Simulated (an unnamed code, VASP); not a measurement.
One calculation of Ga3As, two programs

INCAR

```
PREC = Accurate
ENCUT = 600
EDIFF = 1E-7
ISMEAR = 0
SIGMA = 0.1
LREAL = F
LASPH = T
NELM = 60
ALGO = Normal
ISIF = 3
LWAVE = F
LCHARG = F
GGA = PE
IBRION = 2
NSW = 90
EDIFFG = -0.04
```

The input KPOINTS:

```
regular mesh
0
Gamma
  6 6 2
```

File POSCAR:

```
Ga3As
1.0
    3.6983932900      0.0000000000      0.0000000000
   -1.8491966500      3.2029025500      0.0000000000
    0.0000000000      0.0000000000      7.9456962500
Ga As
3 1
Direct
    0.6666666700      0.3333333300      0.1228424800
    0.6666666700      0.3333333300      0.8771575200
    0.6666666700      0.3333333300      0.5000000000
    0.3333333300      0.6666666700      0.5000000000
```

Input for the unnamed code:

```yaml
crystal:
  lattice:
    - [3.69839329, 0.0, 0.0]
    - [-1.84919665, 3.20290255, 0.0]
    - [0.0, 0.0, 7.94569625]
  atoms:
    - { symbol: Ga, position: [0.66666667, 0.33333333, 0.12284248] }
    - { symbol: Ga, position: [0.66666667, 0.33333333, 0.87715752] }
    - { symbol: Ga, position: [0.66666667, 0.33333333, 0.5] }
    - { symbol: As, position: [0.33333333, 0.66666667, 0.5] }
basis:
  ecutwfc: 420
kpoints:
  mp_grid: { grid: [6, 6, 2] }
hamiltonian:
  xc: pbe
scf:
  occupations: { method: gaussian, width: 0.1 }
  lower_state_search: "off"
output:
  forces: true
  stress: true
  eigenvalues: true
relax:
  adjacent_minimum: "off"
  f_tol: 0.04
  max_steps: 70
  cell: { stress_tol: 0.4 }
```

Alike in both runs: task relaxation of cell and atoms; functional PBE; k mesh 6 × 6 × 2; occupations gaussian, width 0.1 eV; no spin polarisation.

```csv
,VASP,unnamed code
version,VASP 6.6.1,unnamed code
potentials or method,"VASP PAW PBE potentials, release 64 (Ga_d, As), cutoff 600 eV","scalar-relativistic, plane waves, PAW"
valence electrons in the cell,44,54
```

|  | VASP | unnamed code | unnamed code less VASP |
| --- | --- | --- | --- |
| gap on the k mesh at the Fermi level, each at its own relaxed structure (eV) | none | none | - |
| relaxed volume (Å³/atom) | 29.75 | 29.70 | -0.051 |
| relaxed length of the cell vector where the two differ most in proportion (Å) | 7.877 | 7.871 | -0.0060 |

A gap of «none» marks a metal or a gap that the smearing closes. VASP's potentials hold 44 valence electrons a cell and the unnamed code's 54, so a difference there can come from the potentials and not from the codes.

The k mesh is coarse, so the values compare programs but aren't converged. Noted on VASP's run: the volume moved by over 15 %.

Cost of the runs:

|  | unnamed code | VASP |
| --- | --- | --- |
| wall time | 61 s | not given |
| run on | 1 thread | 1 core |
| processor | Intel Xeon Platinum 8259CL (Skylake/Cascade Lake) | Intel Xeon Platinum 8488C (Sapphire Rapids) |
| launch command | `dft run input.yaml --threads 1 --pin off --max-ram 2560MiB --backend cpu --events-out ev --progress --plain --runs-dir out` | `mpirun -np 1 vasp_std > vasp.out` |

Each run was timed once on a host shared with other jobs, which can slow it. The unnamed code's time covers its whole relaxation, of 9 steps. The unnamed code was a development build. These times show the scale of the cost.
